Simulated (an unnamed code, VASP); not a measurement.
## Two plane-wave programs on Ba

```
CELL_PARAMETERS angstrom
4.63533 0.00000 0.00000
-2.31767 4.01432 0.00000
0.00000 0.00000 14.94987
ATOMIC_POSITIONS crystal
Ba 0.00000 0.00000 0.00000
Ba 0.00000 0.00000 0.50000
Ba 0.33333 0.66667 0.75000
Ba 0.66667 0.33333 0.25000
```

Alike in both runs: task single point; functional PBE; k mesh 6 × 6 × 2; occupations gaussian, width 0.1 eV; no spin polarisation.

|  | VASP | unnamed code |
| --- | --- | --- |
| version | VASP 6.6.1 | unnamed code |
| potentials or method | VASP PAW PBE potentials, release 64 (Ba_sv) | scalar-relativistic, plane waves, PAW |
| plane-wave cutoff (eV) | 520 | 420 |
| valence electrons in the cell | 40 | 40 |

```csv
,VASP,unnamed code,unnamed code less VASP
gap on the k mesh at the Fermi level (eV),none,none,-
pressure (GPa),-0.6,-0.6,-0.03
"traceless stress, the component that is largest in VASP (GPa)",0.07,0.08,+0.001
```

A gap of «none» marks a metal or a gap that the smearing closes.

Spin-orbit coupling is off throughout.
